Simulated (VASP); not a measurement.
Write the native input for VASP 6.6.1 that does the following.

```
Task                   : single point
Functional             : PBE
Potentials or basis    : VASP PAW PBE potentials, release 64 (Nb_sv, As)
Cutoff                 : 500 eV
k mesh                 : 16 × 16 × 16
Occupations            : fermi-dirac, width 0.15 eV
Spin                   : no spin polarisation
Dipole correction      : no
Further INCAR settings : ALGO = Normal; EDIFF = 1e-06; NBANDS = 26
```

The structure of NbAs lies in POSCAR:

```
NbAs
1.0
   -1.7324039202      1.6787735274      5.8969299455
    1.7621149746     -1.7745218473      5.8599752312
    1.7118798645      1.7951167809     -5.8685866913
Nb As
2 2
Direct
   -0.0157489455      0.0117708149     -0.0040734865
    0.7342510545      0.2617708149      0.4959265135
    0.4024185295      0.4299382899     -0.0040734865
    0.1524185295      0.6799382899      0.4959265135
```

One way to write it, as run:

INCAR

```
SYSTEM = NbAs
  PREC = Accurate
  ENCUT = 500
  EDIFF = 1E-6
  ISMEAR = -1
  SIGMA = 0.15
  LREAL = .False.
  LASPH = .True.
  NELM = 120
  ALGO = Normal
  ISIF = 2
  LWAVE = .False.
  LCHARG = .False.
  GGA = PE
  NBANDS = 26
  GGA_COMPAT = .False.
```

KPOINTS

```
regular mesh
0
Gamma
  16 16 16
  0 0 0
```

Potentials or basis: VASP PAW PBE potentials, release 64 (Nb_sv, As).

Run with:

```sh
$ cat potpaw_PBE.64/Nb_sv/POTCAR potpaw_PBE.64/As/POTCAR > POTCAR
$ mpirun -np 1 vasp_std > vasp.out
```

Results of the run:

```json
{"Pressure": "0.0 GPa", "Band gap on the k mesh": "zero (filled and empty bands touch)"}
```

Run time: 40 min on 1 thread of Oxide Virtual Turin-like Processor, on a shared host, peak memory 0.68 GiB.
